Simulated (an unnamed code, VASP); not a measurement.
**Two plane-wave programs on SnO**

```
Sn O
1.0
     3.66774   -0.00001    0.00000
     0.00001    3.66774    0.00000
     0.00000    0.00000   30.63492
Sn O
2 2
Direct
  0.75000 0.25000 0.45987
  0.25000 0.75000 0.54013
  0.25000 0.25000 0.50000
  0.75000 0.75000 0.50000
```

Change from the starting cell: biaxial strain -0.040, atoms relaxed.

Alike in both runs: functional PBE; dispersion D3(BJ); k mesh 6 × 6 × 1; occupations gaussian, width 0.02 eV; no spin polarisation.

The unnamed code relaxed the structure, and its values are those at the end. VASP's run is a single point on that final structure, the one shown.

|  | VASP | unnamed code |
| --- | --- | --- |
| version | VASP 6.6.1 | unnamed code |
| potentials or method | VASP PAW PBE potentials, release 64 (Sn_d, O_h) | scalar-relativistic, plane waves, PAW |
| plane-wave cutoff (eV) | 1000 | 420 |
| valence electrons in the cell | 40 | 40 |

|  | VASP | unnamed code | unnamed code less VASP |
| --- | --- | --- | --- |
| gap on the k mesh at the Fermi level (eV) | 3.14 | 3.15 | +0.010 |
| least direct gap on the mesh (eV) | 3.25 | 3.26 | +0.014 |
| rms of the force components (eV/Å) | 0.035 | 0.000 | -0.0351 |

The unnamed code's warnings: stress scf threshold loose, structure snapped to symmetry.

Time and hardware:

- unnamed code: 44 s of wall time on 2 threads of an Arm Neoverse N1, started by `dft run input.yaml --threads 2 --pin off --max-ram 5120MiB --backend cpu --events-out ev --progress --plain --runs-dir out`.

Each time is that of a single run on a shared host, so it is rough. The unnamed code's time covers its whole relaxation, of 5 steps. The unnamed code was a development build.
